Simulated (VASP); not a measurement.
Set up this calculation in VASP 6.6.1, as the native input.

```
Task                   : single point
Functional             : PBE
Dispersion             : D3(BJ)
Potentials or basis    : VASP PAW PBE potentials, release 64 (S, Hf_pv)
Cutoff                 : 400 eV
k mesh                 : 6 × 6 × 1
Occupations            : gaussian, width 0.04 eV
Spin                   : no spin polarisation
Dipole correction      : yes
Further INCAR settings : ALGO = Normal; EDIFF = 1e-06; NBANDS = 43; NELMDL = -8
```

The structure of HfS2 lies in POSCAR:

```
HfS2
1.0
    0.0000000000      6.3396550183      0.0000000000
   -5.4903022971     -3.1698275091      0.0000000000
    0.0000000000      0.0000000000     21.0800000000
S Hf
6 3
Direct
    0.6666670000      0.6666670000      0.3547785385
    0.3339639198      1.0000847159      0.3547809366
    1.0005533269      0.3339989568      0.3547842799
    0.3334487155      0.3330827039      0.4909873981
    1.0001330729      0.6671981892      0.4909919505
    0.6675541763      1.0004772393      0.4909886046
    0.3337225660      0.6669137662      0.4231596862
    0.0003848905      0.0002475621      0.4226254899
    0.6670392464      0.3335851056      0.4226253128
```

The input as run:

INCAR

```
  PREC = Accurate
  ENCUT = 400
  EDIFF = 1E-6
  ISMEAR = 0
  SIGMA = 0.04
  LREAL = False
  LASPH = True
  NELM = 120
  ALGO = Normal
  ISIF = 2
  LWAVE = False
  LCHARG = True
  LDIPOL = True
  IDIPOL = 3
  DIPOL = 0.5 0.5 0.423
  GGA = PE
  IVDW = 12
  LELF = True
  LVHAR = True
  LVACPOTAV = True
  NBANDS = 43
  GGA_COMPAT = False
  NELMDL = -8
```

KPOINTS

```
Automatic mesh
0
Gamma
  6 6 1
```

Potentials or basis: VASP PAW PBE potentials, release 64 (S, Hf_pv).

Command:

```sh
$ cat potpaw_PBE.64/S/POTCAR potpaw_PBE.64/Hf_pv/POTCAR > POTCAR
$ mpirun -np 1 vasp_std > vasp.out
```

Results of the run:

```
Largest force              : 0.069 eV/Å
Band gap on the k mesh     : 1.37 eV
Dispersion energy per atom : -0.224 eV
```

Caveat: spin-orbit coupling is left out, which moves the levels of the heavy elements.

Run time: 26 min on 1 thread of Intel Xeon 8259CL (shared host), peak memory 0.71 GiB.
